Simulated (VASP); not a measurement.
A run of VASP 6.6.1 is set up as follows.

File INCAR:

```
SYSTEM = Sc
  ALGO = Normal
  EDIFF = 1E-6
  ENCUT = 520
  GGA = CA
  ISIF = 2
  ISMEAR = 0
  LASPH = .True.
  LCHARG = .False.
  LREAL = .False.
  LWAVE = .False.
  NBANDS = 12
  NELM = 100
  PREC = Accurate
  SIGMA = 0.1
```

File KPOINTS:

```
k-points
0
Gamma
  16 16 16
  0 0 0
```

POSCAR

```
Sc
1.0
   -1.9172054859      1.9172054859      1.7176030000
    1.9172054859     -1.9172054859      1.7176030000
    1.9172054859      1.9172054859     -1.7176030000
Sc
1
Direct
    0.0000000000      0.0000000000      0.0000000000
```

Potentials or basis: VASP PAW LDA potentials, release 64 (Sc_sv).

Command:

```bash
$ cat potpaw_LDA.64/Sc_sv/POTCAR > POTCAR
$ mpirun -np 1 vasp_std > vasp.out
```

Problem. Predict the band gap on the k mesh.

Solution. Zero (an odd number of electrons rules out a gap without spin polarisation).

Problem. Predict the pressure.

Solution. -5.4 GPa.

Stress tensor (GPa, compression positive):
```
-5.48  0.00  0.00
 0.00 -5.48  0.00
 0.00  0.00 -5.14
```

Caveat: the cell stands under tension.

Run time: the LDA single point behind this took 34 s of wall time on one MPI rank of Intel Xeon Platinum 8259CL (Skylake/Cascade Lake). The host was shared, so the time is rough.
